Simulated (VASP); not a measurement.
# HCl: single point with PBEsol

HCl:

```
H Cl
1.0
     0.00000    5.63625    5.63625
     5.63625    0.00000    5.63625
     5.63625    5.63625    0.00000
H Cl
8 8
Cartesian
  -0.0978 -4.1161 0.3843
  2.5951 7.1645 -3.7678
  0.0918 0.6350 1.3212
  4.6623 1.5774 5.7329
  -1.6165 3.7562 3.0460
  1.4936 5.4854 1.0642
  1.4679 1.1914 3.4434
  4.0511 5.6709 6.4975
  2.5369 2.1804 3.2561
  5.2889 5.6627 2.3126
  5.2595 2.6860 6.1325
  8.2141 5.7680 6.0091
  2.7920 6.3190 6.0860
  6.2038 8.3234 5.7768
  5.1773 5.5703 7.6597
  8.7938 8.6157 8.0927
```

```json
{
 "Program": "VASP 6.6.1",
 "Task": "single point",
 "Functional": "PBEsol",
 "Potentials or basis": "VASP PAW PBE potentials, release 64 (H, Cl)",
 "Cutoff": "520 eV",
 "k mesh": "3 × 3 × 3",
 "Occupations": "fermi-dirac, width 0.16 eV",
 "Spin": "no spin polarisation"
}
```

The pressure is 0.5 GPa and the largest force is 2.507 eV/Å. The band gap on the k mesh is 3.45 eV.

Forces in eV/Å, atoms in the order of the input:
```
H    0.745  1.196  0.042
H    0.590 -0.370 -0.761
H    0.688  0.868 -1.309
H    0.100  0.764  0.115
H   -0.068 -0.073 -0.191
H   -0.264  0.136  0.199
H    1.326  1.481 -0.204
H    0.343  0.073  1.068
Cl  -1.825 -1.718 -0.052
Cl  -0.095 -1.100  2.082
Cl   0.476 -0.551 -1.193
Cl   0.150 -0.449 -0.256
Cl  -1.075  0.634 -0.278
Cl  -0.987 -0.871  0.112
Cl   0.713 -0.097 -0.289
Cl  -0.816  0.078  0.915
```

Stress tensor (GPa, compression positive):
```
 0.88 -1.60 -0.52
-1.60 -0.54 -1.13
-0.52 -1.13  1.24
```

Levels at points of the mesh, in eV from the valence-band top:
| k point | band 30 | band 31 | band 32 | band 33 | band 34 | band 35 |
| --- | --- | --- | --- | --- | --- | --- |
| (0.00, 0.00, 0.00) | -0.67 | -0.45 | 0.00 | 3.45 | 4.31 | 5.13 |

Run time: 4.3 min on 1 thread of AMD EPYC 9R45 96-Core Processor (Zen 5), on a shared host, peak memory 0.49 GiB.

Caveat: the atoms stand as in a frame of molecular dynamics; this functional lacks dispersion, which holds the molecules together, so the pressure and a relaxed volume are unreliable; the PAW data sets were made with another functional, which shifts forces and pressure a little; an odd mesh through Γ misses points on the zone boundary, where band edges can lie.
